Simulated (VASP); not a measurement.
# Mo16H (a cell with a defect) in VASP: single point with PBE

Aim: the single point of Mo16H (a cell with a defect) with PBE.

Program: VASP 6.6.1. These are calculated values, not measurements. Logs are shortened: lines on timing, memory, paths and dates and some standing lists are left out, and cuts for length are marked.

## Step 1: The cell of the first run

The cell holds a defect, 17 atoms: a = 6.300 Å, b = 6.300 Å, c = 6.300 Å, α = 90.00°, β = 90.00°, γ = 90.00°.

## Step 2: Single point, PBE

File INCAR:

```
SYSTEM = Mo16H
ALGO     = Normal         ! electronic algorithm
EDIFF    = 1E-7           ! SCF threshold, eV
ENCUT    = 520            ! plane-wave cutoff, eV
GGA      = PE             ! functional
ISIF     = 2              ! what is computed and relaxed
ISMEAR   = -1             ! smearing method
LASPH    = .TRUE.         ! aspherical terms in the spheres
LCHARG   = .FALSE.        ! write CHGCAR
LREAL    = Auto         
LWAVE    = .FALSE.        ! write WAVECAR
NBANDS   = 126            ! bands
NELM     = 100            ! most SCF steps
PREC     = Accurate       ! precision mode
SIGMA    = 0.15           ! smearing width, eV
```

File KPOINTS:

```
k-points
0
G
  2 2 2
  0 0 0
```

File POSCAR:

```
Mo16H
1.0
    6.3000000000      0.0000000000      0.0000000000
    0.0000000000      6.3000000000      0.0000000000
    0.0000000000      0.0000000000      6.3000000000
Mo H
16 1
Direct
   -0.0158412698     -0.0409523810     -0.0091746032
    0.4368888889     -0.0218412698     -0.0229047619
   -0.0340317460      0.4891428571     -0.0333333333
   -0.0298888889     -0.0318888889      0.4566031746
    0.2352380952      0.2195555556      0.2490317460
    0.4625396825      0.4549841270      0.0016666667
    0.5162222222     -0.0530952381      0.4586984127
    0.7142857143      0.2323809524      0.1961428571
   -0.0512857143      0.4670000000      0.4480793651
    0.2083333333      0.7262857143      0.2489682540
    0.1838253968      0.2616190476      0.7292380952
    0.4666507937      0.4544285714      0.4728412698
    0.7249365079      0.7227142857      0.2136666667
    0.7347460317      0.2172698413      0.6989523810
    0.2766984127      0.7031587302      0.7141746032
    0.7224285714      0.6924444444      0.7134761905
    0.2711587302      1.0533650794      0.5421269841
```

Potentials or basis: VASP PAW PBE potentials, release 64 (Mo_sv, H).

Run with:

```
$ cat potpaw_PBE.64/Mo_sv/POTCAR potpaw_PBE.64/H/POTCAR > POTCAR
$ mpirun -np 1 vasp_std > vasp.out
```

OUTCAR:

```text
SYSTEM = Mo16H
   EDIFF = 1E-7
   ENCUT = 520
   GGA = PE
   ISIF = 2
   ISMEAR = -1
   LASPH = .TRUE.
   LREAL = Auto
   NELM = 100
   PREC = Accurate

 ion  position               nearest neighbor table
   1  0.984  0.959  0.991-  10 2.61  13 2.62   8 2.74   5 2.80  11 2.82   2 2.86  14 2.91  16 2.93
                             4 2.94   3 2.97  15 3.01   3 3.35   4 3.37   2 3.45
   2  0.437  0.978  0.977-  15 2.60   5 2.62   8 2.74  10 2.74  13 2.85   1 2.86  11 2.86  14 2.98
                             6 3.01  16 3.04   7 3.08   6 3.30   7 3.31   1 3.45
   3  0.966  0.489  0.967-  11 2.49  16 2.56  13 2.63   8 2.69  10 2.78  14 2.81  15 2.86   1 2.97
                             5 2.99   9 3.04   6 3.14   6 3.19   9 3.27   1 3.35
   4  0.970  0.968  0.457-  17 2.04  10 2.51  14 2.64   5 2.65  13 2.67   8 2.84  16 2.84  11 2.86
                             7 2.86   1 2.94  15 3.02   9 3.15   9 3.16   1 3.37   7 3.44
   5  0.235  0.220  0.249-  17 2.13  12 2.51   6 2.58   2 2.62   4 2.65   9 2.69   7 2.80   1 2.80
                             3 2.99   8 3.04  11 3.05  10 3.11  10 3.20   8 3.30  11 3.30
   6  0.463  0.455  0.002-   8 2.45   5 2.58  15 2.66  13 2.71  11 2.74  10 2.81  16 2.87  12 2.97
                            14 2.97   2 3.01   3 3.14   3 3.19   2 3.30  12 3.33
   7  0.516  0.947  0.459-  17 1.76  13 2.47  16 2.61  14 2.66  15 2.69  10 2.73   8 2.74   5 2.80
                             4 2.86   2 3.08  12 3.12  12 3.21   2 3.31  11 3.35   4 3.44
   8  0.714  0.232  0.196-   6 2.45   9 2.62   3 2.69  12 2.73   2 2.74   7 2.74   1 2.74   4 2.84
                             5 3.04  13 3.09  14 3.14  14 3.17  13 3.21   5 3.30
   9  0.949  0.467  0.448-  13 2.60  14 2.61  16 2.62   8 2.62  10 2.63  11 2.65   5 2.69   3 3.04
                            12 3.04  15 3.05   4 3.15   4 3.16  12 3.27   3 3.27
  10  0.208  0.726  0.249-   4 2.51   1 2.61   9 2.63   7 2.73   2 2.74  12 2.75   3 2.78   6 2.81
                            15 2.97  13 3.05   5 3.11   5 3.20  13 3.26  15 3.40
  11  0.184  0.262  0.729-  17 1.85   3 2.49   9 2.65  12 2.69   6 2.74   1 2.82  15 2.84  14 2.85
                             2 2.86   4 2.86   5 3.05   5 3.30   7 3.35  14 3.49
  12  0.467  0.454  0.473-  15 2.49   5 2.51  14 2.67  16 2.67  11 2.69   8 2.73  10 2.75  13 2.86
                             6 2.97   9 3.04   7 3.12   7 3.21   9 3.27   6 3.33
  13  0.725  0.723  0.214-   7 2.47   9 2.60   1 2.62   3 2.63   4 2.67   6 2.71   2 2.85  12 2.86
                            10 3.05   8 3.09  16 3.15  16 3.16   8 3.21  10 3.26
  14  0.735  0.217  0.699-   9 2.61   4 2.64   7 2.66  12 2.67   3 2.81  11 2.85   1 2.91   6 2.97
                             2 2.98  16 3.00   8 3.14   8 3.17  16 3.31  11 3.49
  15  0.277  0.703  0.714-  12 2.49   2 2.60   6 2.66   7 2.69  16 2.81  11 2.84   3 2.86  10 2.97
                             1 3.01   4 3.02   9 3.05  10 3.40
  16  0.722  0.692  0.713-   3 2.56   7 2.61   9 2.62  12 2.67  15 2.81   4 2.84   6 2.87   1 2.93
                            14 3.00   2 3.04  13 3.15  13 3.16  14 3.31
  17  0.271  0.053  0.542-   7 1.76  11 1.85   4 2.04   5 2.13

  LATTYP: Found a simple cubic cell.
 ALAT       =     6.3000000000

  Lattice vectors:

 A1 = (   6.3000000000,   0.0000000000,   0.0000000000)
 A2 = (   0.0000000000,   6.3000000000,   0.0000000000)
 A3 = (   0.0000000000,   0.0000000000,   6.3000000000)

Analysis of symmetry for initial positions (statically):
=====================================================================
 Subroutine PRICEL returns:
 Original cell was already a primitive cell.

 Routine SETGRP: Setting up the symmetry group for a
 simple cubic supercell.

 Subroutine GETGRP returns: Found  1 space group operations
 (whereof  1 operations were pure point group operations)
 out of a pool of 48 trial point group operations.

The static configuration has the point symmetry C_1 .

Analysis of symmetry for dynamics (positions and initial velocities):
=====================================================================
 Subroutine PRICEL returns:
 Original cell was already a primitive cell.

 Routine SETGRP: Setting up the symmetry group for a
 simple cubic supercell.

 Subroutine GETGRP returns: Found  1 space group operations
 (whereof  1 operations were pure point group operations)
 out of a pool of 48 trial point group operations.

The dynamic configuration has the point symmetry C_1 .

 Subroutine INISYM returns: Found  1 space group operations
 (whereof  1 operations are pure point group operations),
 and found     1 'primitive' translations

----------------------------------------------------------------------------------------

                                     Primitive cell

  volume of cell :     250.0470

  direct lattice vectors                    reciprocal lattice vectors
     6.300000000  0.000000000  0.000000000     0.158730159  0.000000000  0.000000000
[... 59 lines left out ...]

  Length of vectors
     0.079365079  0.079365079  0.079365079

  Shift w.r.t. Gamma in fractional coordinates (k-lattice)
     0.000000000  0.000000000  0.000000000

 Subroutine IBZKPT returns following result:
 ===========================================

 Found      8 irreducible k-points:

 Following reciprocal coordinates:
            Coordinates               Weight
  0.000000  0.000000  0.000000      1.000000
  0.500000  0.000000  0.000000      1.000000
  0.000000  0.500000  0.000000      1.000000
  0.000000  0.000000  0.500000      1.000000
  0.500000  0.500000  0.000000      1.000000
  0.000000  0.500000  0.500000      1.000000
  0.500000  0.000000  0.500000      1.000000
  0.500000  0.500000  0.500000      1.000000
   k-points           NKPTS =      8   k-points in BZ     NKDIM =      8   number of bands    NBANDS=    126
   number of dos      NEDOS =    301   number of ions     NIONS =     17
   total plane-waves  NPLWV = 110592
   dimension x,y,z NGX =    48 NGY =   48 NGZ =   48
   dimension x,y,z NGXF=    96 NGYF=   96 NGZF=   96
   ions per type =              16   1
   NGX,Y,Z   is equivalent  to a cutoff of  12.67, 12.67, 12.67 a.u.
   NGXF,Y,Z  is equivalent  to a cutoff of  25.33, 25.33, 25.33 a.u.
 SYSTEM =  Mo16H
   PREC   = accura    normal or accurate (medium, high low for compatibility)
   ISTART =      0    job   : 0-new  1-cont  2-samecut
   ICHARG =      2    charge: 1-file 2-atom 10-const
   ISPIN  =      1    spin polarized calculation?
   LNONCOLLINEAR =      F non collinear calculations
   LSORBIT =      F    spin-orbit coupling
   LASPH  =      T    aspherical Exc in radial PAW
   ENCUT  =  520.0 eV  38.22 Ry    6.18 a.u.  11.71 11.71 11.71*2*pi/ulx,y,z
   NELM   =    100;   NELMIN=  2; NELMDL= -5     # of ELM steps
   EDIFF  = 0.1E-06   stopping-criterion for ELM
   LREAL  =      T    real-space projection
   EDIFFG = 0.1E-05   stopping-criterion for IOM
   NSW    =      0    number of steps for IOM
   IBRION =     -1    ionic relax: 0-MD 1-quasi-New 2-CG
   NFREE  =      0    steps in history (QN), initial steepest desc. (CG)
   ISIF   =      2    stress and relaxation
   ISYM   =      2    0-nonsym 1-usesym 2-fastsym
   POTIM  = 0.5000    time-step for ionic-motion
   TEBEG  =    0.0;   TEEND  =   0.0 temperature during run
   PSTRESS=    0.0 pullay stress
   NELECT =     225.0000    total number of electrons
   NUPDOWN=      -1.0000    fix difference up-down
   EMIN   =  10.00;   EMAX   =-10.00  energy-range for DOS
   EFERMI =   0.00;   METHOD = LEGACY
   ISMEAR =    -1;   SIGMA  =   0.15  broadening in eV -4-tet -1-fermi 0-gaus
   EFERMI_NEDOS =   21; number of points for ismear=-14 and -15
   IALGO  =     38    algorithm
   IMIX   =      4    mixing-type and parameters
     AMIX     =   0.40;   BMIX     =  1.00
     AMIX_MAG =   1.60;   BMIX_MAG =  1.00
  volume/ion in A,a.u.               =      14.71        99.26
  Fermi-wavevector in a.u.,A,eV,Ry     =   1.580502  2.986716 33.987182  2.497987
  Thomas-Fermi vector in A             =   2.680720
   LORBIT       =      0    0 simple, 1 ext, 2 COOP (PROOUT), +10 PAW based schemes
   GGA     = PE    functional components
   LHFCALC =     F    Hartree Fock is set to
   AEXX    =    0.0000 exact exchange contribution
   IVDW    =     0    specifies the selected vdW correction
   LEPSILON=     F    determine dielectric tensor
   LRPA    =     F    only Hartree local field effects (RPA)
 non-spin polarized calculation
  energy-cutoff  :      520.00
  volume of cell :      250.05
 maximum number of plane-waves:      6776
 NGX is ok and might be reduce to    48

 number of electron     225.0000007 magnetization

 Free energy of the ion-electron system (eV)
  ---------------------------------------------------
  ext. energy  EPLUGINS =         0.00000000
  ---------------------------------------------------
  free energy    TOTEN  =      -174.78228502 eV

  energy without entropy =     -173.97579014  energy(sigma->0) =     -174.37903758

 E-fermi :  12.5234     XC(G=0): -13.3863

 val. band max:       12.5074892085   @ k =   0.0000   0.0000   0.5000
 cond. band min:      12.5646747907   @ k =   0.5000   0.5000   0.0000
 fundamental gap:      0.0571855822
 Fermi energy:        12.5233675465

 k-point     1 :       0.0000    0.0000    0.0000
  band No.  band energies     occupation
      1     -48.5984      2.00000
      2     -48.4073      2.00000
      3     -48.3818      2.00000
      4     -48.3370      2.00000
      5     -48.3326      2.00000
      6     -48.3152      2.00000
[... 1005 lines left out ...]
    123      14.2643      0.00002
    124      14.3490      0.00001
 [bands above 124 left out]

------------------------ aborting loop because EDIFF is reached ----------------------------------------

  FORCE on cell =-STRESS in cart. coord.  units (eV):
  Direction    XX          YY          ZZ          XY          YZ          ZX
  --------------------------------------------------------------------------------------
  -------------------------------------------------------------------------------------
  Total       21.1350806     17.6422910     17.1798375     -1.3530741      2.8422397     -2.1335635
  in kB      135.4231287    113.0430625    110.0798898     -8.6698285     18.2116643    -13.6708179
  external PRESSURE =     119.5153603 kB  Pullay stress =       0.0000000 kB

 VOLUME and BASIS-vectors are now :
 -----------------------------------------------------------------------------
  energy-cutoff  :      520.00
  volume of cell :      250.05
      direct lattice vectors                 reciprocal lattice vectors
     6.300000000  0.000000000  0.000000000     0.158730159  0.000000000  0.000000000
     0.000000000  6.300000000  0.000000000     0.000000000  0.158730159  0.000000000
     0.000000000  0.000000000  6.300000000     0.000000000  0.000000000  0.158730159

 POSITION                                       TOTAL-FORCE (eV/Angst)
 -----------------------------------------------------------------------------------
      6.20020      6.04200      6.24220        -1.176426      0.827466     -2.163734
      2.75240      6.16240      6.15570         2.561081     -0.586972     -0.874199
      6.08560      3.08160      6.09000        -0.174629     -0.856568      0.518360
      6.11170      6.09910      2.87660         0.480088     -0.099789      2.087273
      1.48200      1.38320      1.56890        -1.791549     -0.083900     -1.625970
      2.91400      2.86640      0.01050         0.388200      1.660402     -2.189190
[... 9 lines left out ...]
      4.55130      4.36240      4.49490         0.841576      1.955868      0.745679
      1.70830      0.33620      3.41540        -1.205411      0.019616     -0.038641
 -----------------------------------------------------------------------------------
    total drift:                                0.000666      0.002276     -0.000875

  FREE ENERGIE OF THE ION-ELECTRON SYSTEM (eV)
  ---------------------------------------------------
  free  energy   TOTEN  =      -174.7822850179 eV

  energy  without entropy=     -173.9757901413  energy(sigma->0) =     -174.37903758
```

Wall time 8.8 min (1 thread of Intel Xeon Platinum 8259CL at 2.50GHz (Skylake/Cascade Lake), shared host); peak memory 0.42 GiB.

Results:

- Free energy: -174.7823 eV
- Pressure: 12.0 GPa
- Largest force: 4.008 eV/Å
- Band gap on the k mesh: zero (an odd number of electrons rules out a gap without spin polarisation)

Forces on the atoms (eV/Å):
```
Mo  -1.176  0.827 -2.164
Mo   2.561 -0.587 -0.874
Mo  -0.175 -0.857  0.518
Mo   0.480 -0.100  2.087
Mo  -1.792 -0.084 -1.626
Mo   0.388  1.660 -2.189
Mo  -1.353  1.046  0.924
Mo   1.025 -1.634  1.107
Mo   1.367  0.350  1.230
Mo   1.130 -1.009 -2.006
Mo   2.044 -2.187  0.417
Mo   0.979  0.339  0.060
Mo  -0.393 -0.410 -0.724
Mo  -1.149 -0.909  1.631
Mo  -3.573  1.577  0.901
Mo   0.842  1.956  0.746
H   -1.205  0.020 -0.039
```

Stress tensor (GPa, compression positive):
```
13.54 -0.87 -1.37
-0.87 11.30  1.82
-1.37  1.82 11.01
```

Caveat: the k points lie up to 0.50 Å⁻¹ apart, too coarse for converged energies and pressures of a metal; the atoms stand as in a frame of molecular dynamics.

The gap in the log of VASP goes by the Fermi energy; the results here count the filled bands.